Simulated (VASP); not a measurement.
# Mn (Im-3m) in VASP: single point with PBE+U

Aim: the single point of Mn with PBE+U.

All numbers are computed with VASP 6.6.1; they aren't measurements. Logs are shortened: lines on timing, memory, paths and dates and some standing lists are left out, and cuts for length are marked.

### Step 1. The cell of the first run

Symmetry: Im-3m, No. 229, cubic system. Conventional cell: a = 2.787 Å, b = 2.787 Å, c = 2.787 Å, α = 90.00°, β = 90.00°, γ = 90.00°. Within 3.2 Å of Mn (site symmetry m-3m) lie 14 Mn at 2.41 to 2.79 Å.

This isn't the form of Mn at room conditions, which is a 58-atom cubic cell.

### Step 2. Single point, PBE+U, collinear spin, ferromagnetic start

The input, INCAR:

```
SYSTEM = Mn
PREC = Accurate
ENCUT = 680
EDIFF = 1E-6
ISMEAR = 0
SIGMA = 0.1
LREAL = .FALSE.
LASPH = .TRUE.
NELM = 200
ALGO = Normal
ISIF = 2
LWAVE = .FALSE.
LCHARG = .TRUE.
ISPIN = 2
MAGMOM = 0.76
LORBIT = 11
LMAXMIX = 4
LDAU = .TRUE.
LDAUTYPE = 2
LDAUL = 2
LDAUU = 3.3
LDAUJ = 0
LDAUPRINT = 1
GGA = PE
LELF = .TRUE.
LVHAR = .TRUE.
NBANDS = 18
GGA_COMPAT = .FALSE.
```

The input, KPOINTS:

```
Automatic mesh
0
G
  6 6 6
  0 0 0
```

The input, POSCAR:

```
Mn
1.0
   -1.3932737400      1.3932737400      1.3932737400
    1.3932737400     -1.3932737400      1.3932737400
    1.3932737400      1.3932737400     -1.3932737400
Mn
1
Direct
    0.0000000000      0.0000000000      0.0000000000
```

Potentials or basis: VASP PAW PBE potentials, release 64 (Mn_sv).

On the command line:

```sh
$ cat potpaw_PBE.64/Mn_sv/POTCAR > POTCAR
$ mpirun -np 1 vasp_std > vasp.out
```

OUTCAR:

```text
SYSTEM = Mn
   PREC = Accurate
   ENCUT = 680
   EDIFF = 1E-6
   ISMEAR = 0
   LREAL = .FALSE.
   LASPH = .TRUE.
   NELM = 200
   ISIF = 2
   ISPIN = 2
   LORBIT = 11
   GGA = PE

 ion  position               nearest neighbor table
   1  0.000  0.000  0.000-

  LATTYP: Found a body centered cubic cell.
 ALAT       =     2.7865474800

  Lattice vectors:

 A1 = (  -1.3932737400,   1.3932737400,   1.3932737400)
 A2 = (   1.3932737400,  -1.3932737400,   1.3932737400)
 A3 = (   1.3932737400,   1.3932737400,  -1.3932737400)

Analysis of symmetry for initial positions (statically):
=====================================================================
 Subroutine PRICEL returns:
 Original cell was already a primitive cell.

 Routine SETGRP: Setting up the symmetry group for a
 body centered cubic supercell.

 Subroutine GETGRP returns: Found 48 space group operations
 (whereof 48 operations were pure point group operations)
 out of a pool of 48 trial point group operations.

The static configuration has the point symmetry O_h .

Analysis of symmetry for dynamics (positions and initial velocities):
=====================================================================
 Subroutine PRICEL returns:
 Original cell was already a primitive cell.

 Routine SETGRP: Setting up the symmetry group for a
 body centered cubic supercell.

 Subroutine GETGRP returns: Found 48 space group operations
 (whereof 48 operations were pure point group operations)
 out of a pool of 48 trial point group operations.

The dynamic configuration has the point symmetry O_h .

Analysis of structural, dynamic, and magnetic symmetry:
=====================================================================
 Subroutine PRICEL returns:
 Original cell was already a primitive cell.

 Routine SETGRP: Setting up the symmetry group for a
 body centered cubic supercell.

 Subroutine GETGRP returns: Found 48 space group operations
 (whereof 48 operations were pure point group operations)
 out of a pool of 48 trial point group operations.

The overall configuration has the point symmetry O_h .

 Subroutine INISYM returns: Found 48 space group operations
 (whereof 48 operations are pure point group operations),
 and found     1 'primitive' translations

----------------------------------------------------------------------------------------

                                     Primitive cell

  volume of cell :      10.8186

  direct lattice vectors                    reciprocal lattice vectors
    -1.393273740  1.393273740  1.393273740     0.000000000  0.358867024  0.358867024
     1.393273740 -1.393273740  1.393273740     0.358867024  0.000000000  0.358867024
     1.393273740  1.393273740 -1.393273740     0.358867024  0.358867024  0.000000000

  length of vectors
     2.413220907  2.413220907  2.413220907     0.507514612  0.507514612  0.507514612

  position of ions in fractional coordinates (direct lattice)
     0.000000000  0.000000000  0.000000000

  ion indices of the primitive-cell ions
   primitive index   ion index
                 1           1

----------------------------------------------------------------------------------------

 KPOINTS: Automatic mesh

Automatic generation of k-mesh.
 Grid dimensions read from file:
 generate k-points for:    6    6    6

 Generating k-lattice:

  Cartesian coordinates                     Fractional coordinates (reciprocal lattice)
     0.000000000  0.059811171  0.059811171     0.166666667  0.000000000  0.000000000
     0.059811171  0.000000000  0.059811171     0.000000000  0.166666667  0.000000000
     0.059811171  0.059811171  0.000000000     0.000000000  0.000000000  0.166666667

  Length of vectors
     0.084585769  0.084585769  0.084585769

[... 50 lines left out ...]
   ISIF   =      2    stress and relaxation
   ISYM   =      2    0-nonsym 1-usesym 2-fastsym
   POTIM  = 0.5000    time-step for ionic-motion
   TEBEG  =    0.0;   TEEND  =   0.0 temperature during run
   PSTRESS=    0.0 pullay stress
   NELECT =      15.0000    total number of electrons
   NUPDOWN=      -1.0000    fix difference up-down
   EMIN   =  10.00;   EMAX   =-10.00  energy-range for DOS
   EFERMI =   0.00;   METHOD = LEGACY
   ISMEAR =     0;   SIGMA  =   0.10  broadening in eV -4-tet -1-fermi 0-gaus
   EFERMI_NEDOS =   21; number of points for ismear=-14 and -15
   IALGO  =     38    algorithm
   IMIX   =      4    mixing-type and parameters
     AMIX     =   0.40;   BMIX     =  1.00
     AMIX_MAG =   1.60;   BMIX_MAG =  1.00
  volume/ion in A,a.u.               =      10.82        73.01
  Fermi-wavevector in a.u.,A,eV,Ry     =   1.825501  3.449697 45.340800  3.332455
  Thomas-Fermi vector in A             =   2.881011
   LORBIT       =     11    0 simple, 1 ext, 2 COOP (PROOUT), +10 PAW based schemes
 LDA+U is selected, type is set to LDAUTYPE =  2
   angular momentum for each species LDAUL =     2
   U (eV)           for each species LDAUU =   3.3
   J (eV)           for each species LDAUJ =   0.0
   GGA     = PE    functional components
   LHFCALC =     F    Hartree Fock is set to
   AEXX    =    0.0000 exact exchange contribution
   IVDW    =     0    specifies the selected vdW correction
   LEPSILON=     F    determine dielectric tensor
   LRPA    =     F    only Hartree local field effects (RPA)
 spin polarized calculation
 Gauss-broadening in eV      SIGMA  =   0.10
  energy-cutoff  :      680.00
  volume of cell :       10.82
 maximum number of plane-waves:       466
 NGX is ok and might be reduce to    24

atom =   1  type =  1  l = 2

 onsite density matrix

spin component  1

  0.6651  0.0000 -0.0000 -0.0000 -0.0000
  0.0000  0.6651 -0.0000 -0.0000 -0.0000
 -0.0000 -0.0000  0.5061  0.0000 -0.0000
 -0.0000 -0.0000  0.0000  0.6651  0.0000
 -0.0000 -0.0000 -0.0000  0.0000  0.5061

spin component  2

  0.4231 -0.0000  0.0000  0.0000  0.0000
 -0.0000  0.4231  0.0000  0.0000  0.0000
  0.0000  0.0000  0.2187 -0.0000 -0.0000
  0.0000  0.0000 -0.0000  0.4231 -0.0000
  0.0000  0.0000 -0.0000 -0.0000  0.2187

 occupancies and eigenvectors

  o =  0.2187  v =  0.0000  0.0000  0.0000  0.0000  0.0000  0.0000  0.0000  1.0000  0.0000  0.0036      0.0000  0.0000  0.0000  0.0000  0.0000  0.0000  0.0000  0.0000  0.0000  0.0000
  o =  0.2187  v =  0.0000  0.0000  0.0000  0.0000  0.0000  0.0000  0.0000  0.0036 -0.0000 -1.0000      0.0000  0.0000  0.0000  0.0000  0.0000  0.0000  0.0000  0.0000  0.0000  0.0000
  o =  0.4231  v =  0.0000  0.0000  0.0000  0.0000  0.0000  1.0000  0.0000  0.0000  0.0000  0.0000      0.0000  0.0000  0.0000  0.0000  0.0000  0.0000  0.0000  0.0000  0.0000  0.0000
  o =  0.4231  v =  0.0000  0.0000  0.0000  0.0000  0.0000  0.0000 -0.2701 -0.0000  0.9628  0.0000      0.0000  0.0000  0.0000  0.0000  0.0000  0.0000  0.0000  0.0000  0.0000  0.0000
  o =  0.4231  v =  0.0000  0.0000  0.0000  0.0000  0.0000  0.0000 -0.9628 -0.0000 -0.2701 -0.0000      0.0000  0.0000  0.0000  0.0000  0.0000  0.0000  0.0000  0.0000  0.0000  0.0000
  o =  0.5061  v =  0.0000 -0.0000 -0.0042  0.0000 -1.0000  0.0000  0.0000  0.0000  0.0000  0.0000      0.0000  0.0000  0.0000  0.0000  0.0000  0.0000  0.0000  0.0000  0.0000  0.0000
  o =  0.5061  v =  0.0000  0.0000  1.0000 -0.0000 -0.0042  0.0000  0.0000  0.0000  0.0000  0.0000      0.0000  0.0000  0.0000  0.0000  0.0000  0.0000  0.0000  0.0000  0.0000  0.0000
  o =  0.6651  v =  0.0000 -0.9998  0.0000 -0.0186  0.0000  0.0000  0.0000  0.0000  0.0000  0.0000      0.0000  0.0000  0.0000  0.0000  0.0000  0.0000  0.0000  0.0000  0.0000  0.0000
  o =  0.6651  v =  0.0000  0.0186 -0.0000 -0.9998 -0.0000  0.0000  0.0000  0.0000  0.0000  0.0000      0.0000  0.0000  0.0000  0.0000  0.0000  0.0000  0.0000  0.0000  0.0000  0.0000
  o =  0.6651  v =  1.0000  0.0000  0.0000  0.0000  0.0000  0.0000  0.0000  0.0000  0.0000  0.0000      0.0000  0.0000  0.0000  0.0000  0.0000  0.0000  0.0000  0.0000  0.0000  0.0000

 number of electron      14.9999999 magnetization       1.2221031

 Free energy of the ion-electron system (eV)
  ---------------------------------------------------
  ext. energy  EPLUGINS =         0.00000000
  ---------------------------------------------------
  free energy    TOTEN  =        -5.13265473 eV

  energy without entropy =       -5.12323392  energy(sigma->0) =       -5.12794433

 E-fermi :  13.9294     XC(G=0): -14.0774

 val. band max:       13.9186865750   @ k =  -0.3333   0.3333   0.1667
 cond. band min:      13.9415182811   @ k =   0.0000   0.0000   0.0000
 fundamental gap:      0.0228317061
 Fermi energy:        13.9294008337

 spin component 1

 k-point     1 :       0.0000    0.0000    0.0000
  band No.  band energies     occupation
      1     -66.0699      1.00000
      2     -34.3479      1.00000
      3     -34.3479      1.00000
      4     -34.3479      1.00000
      5       5.4903      1.00000
      6      11.6503      1.00000
[... 312 lines left out ...]
      4     -34.8636      1.00000
      5       9.0295      1.00000
      6       9.0295      1.00000
[... 10 lines left out ...]
     17      63.2182      0.00000
     18      63.2189      0.00000
 Fermi energy:        13.9294008337

 spin component 2

 k-point     1 :       0.0000    0.0000    0.0000
  band No.  band energies     occupation
      1     -64.5877      1.00000
      2     -32.8799      1.00000
      3     -32.8799      1.00000
      4     -32.8799      1.00000
      5       5.5468      1.00000
      6      13.5325      1.00000
[... 313 lines left out ...]
      5      10.5575      1.00000
      6      10.5575      1.00000
[... 10 lines left out ...]
     17      63.6231      0.00000
     18      63.6232      0.00000

------------------------ aborting loop because EDIFF is reached ----------------------------------------

  FORCE on cell =-STRESS in cart. coord.  units (eV):
  Direction    XX          YY          ZZ          XY          YZ          ZX
  --------------------------------------------------------------------------------------
  -------------------------------------------------------------------------------------
  Total        0.6571850      0.6571850      0.6571850     -0.0000000      0.0000000     -0.0000000
  in kB       97.3260018     97.3260018     97.3260018     -0.0000000      0.0000000     -0.0000000
  external PRESSURE =      97.3260018 kB  Pullay stress =       0.0000000 kB

 VOLUME and BASIS-vectors are now :
 -----------------------------------------------------------------------------
  energy-cutoff  :      680.00
  volume of cell :       10.82
      direct lattice vectors                 reciprocal lattice vectors
    -1.393273740  1.393273740  1.393273740     0.000000000  0.358867024  0.358867024
     1.393273740 -1.393273740  1.393273740     0.358867024  0.000000000  0.358867024
     1.393273740  1.393273740 -1.393273740     0.358867024  0.358867024  0.000000000

 POSITION                                       TOTAL-FORCE (eV/Angst)
 -----------------------------------------------------------------------------------
      0.00000      0.00000      0.00000         0.000000     -0.000000      0.000000
 -----------------------------------------------------------------------------------
    total drift:                               -0.000000      0.000000      0.000000

  FREE ENERGIE OF THE ION-ELECTRON SYSTEM (eV)
  ---------------------------------------------------
  free  energy   TOTEN  =        -5.1326547320 eV

  energy  without entropy=       -5.1232339194  energy(sigma->0) =       -5.12794433

 total charge

# of ion       s       p       d       tot
------------------------------------------
    1        2.250   6.087   4.684  13.021

 magnetization (x)

# of ion       s       p       d       tot
------------------------------------------
    1       -0.008  -0.012   1.298   1.278
```

Run time: 22 s. Hardware: 1 thread of AMD EPYC 7R13 (Zen 3), shared host; peak memory 0.12 GiB.

Results:

| Quantity | Value |
| --- | --- |
| Free energy | -5.1327 eV |
| Pressure | 9.7 GPa |
| Net moment | 1.22 μB per cell |
| Site moments | Mn +1.28 μB |
| Valence electrons inside the program's atomic spheres | Mn 13.02 |

Eigenvalues of the final occupation matrices:
```tsv
site	spin	trace	eigenvalues
site 1 d	1	3.01	0.51 0.51 0.67 0.67 0.67
site 1 d	2	1.71	0.22 0.22 0.42 0.42 0.42
```

Caveat: the k points lie up to 0.53 Å⁻¹ apart; the U is typed as a test and isn't derived for this compound. The state reached can hang on the start; a lower one may exist.
